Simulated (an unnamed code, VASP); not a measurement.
**Ir: VASP beside the unnamed code**

INCAR

```
SYSTEM = Ir
PREC = Accurate
ENCUT = 560
EDIFF = 1E-6
ISMEAR = 0
SIGMA = 0.15
LREAL = .False.
LASPH = .True.
NELM = 120
ALGO = Normal
ISIF = 2
LWAVE = .False.
LCHARG = .False.
GGA = CA
NBANDS = 14
GGA_COMPAT = .False.
```

Contents of KPOINTS:

```
Automatic mesh
0
Gamma
  20 20 20
  0 0 0
```

File POSCAR:

```
Ir
1.0
   -0.2095945338      1.9054048527      1.9054048527
    1.6958103189      0.0000000000      1.6958103189
    1.9054048527      1.9054048527     -0.2095945338
Ir
1
Direct
    0.0000000000      0.0000000000      0.0000000000
```

Input for the unnamed code:

```yaml
crystal:
  lattice:
    - [-0.2095945338, 1.9054048527, 1.9054048527]
    - [1.6958103189, 0.0, 1.6958103189]
    - [1.9054048527, 1.9054048527, -0.2095945338]
  atoms:
    - { symbol: Ir, position: [0.0, 0.0, 0.0] }
basis:
  ecutwfc: 420
kpoints:
  mp_grid: { grid: [20, 20, 20] }
hamiltonian:
  xc: lda
scf:
  occupations: { method: gaussian, width: 0.15 }
output:
  forces: true
  stress: true
  eigenvalues: true
```

Change from the starting cell: engineering shear strain xz -0.2200, engineering shear strain yz +0.0000.

Alike in both runs: task single point; functional LDA; k mesh 20 × 20 × 20; occupations gaussian, width 0.15 eV; no spin polarisation.

|  | VASP | unnamed code |
| --- | --- | --- |
| version | VASP 6.6.1 | unnamed code |
| potentials or method | VASP PAW LDA potentials, release 64 (Ir_sv_GW) | scalar-relativistic, plane waves, PAW |
| plane-wave cutoff (eV) | 560 | 420 |
| valence electrons in the cell | 17 | 17 |

|  | VASP | unnamed code | unnamed code less VASP |
| --- | --- | --- | --- |
| gap on the k mesh at the Fermi level (eV) | none | none | - |
| pressure (GPa) | 26.5 | 26.8 | +0.28 |
| traceless stress, the component that is largest in VASP (GPa) | 62.71 | 62.38 | -0.333 |

LDA's correlation is that of Perdew and Zunger in VASP and of Perdew and Wang (1992) in the unnamed code. A gap of «none» marks a metal or a gap that the smearing closes.

Neither program's run includes spin-orbit coupling.

Cost of the runs:

|  | VASP | unnamed code |
| --- | --- | --- |
| wall time | not given | 10 s |
| run on | 1 core | 1 thread |
| processor | Intel Xeon Platinum 8259CL (Skylake/Cascade Lake) | AMD EPYC 7R43 (Zen 3) |
| launch command | `mpirun -np 1 vasp_std > vasp.out` | `dft run input.yaml --threads 1 --pin off --max-ram 2048MiB --backend cpu --events-out ev --progress --plain --runs-dir out` |

Each run was timed once on a shared host, so it is rough. A time includes anything else that the run computed. The unnamed code was a development build. These times show the scale of the cost.
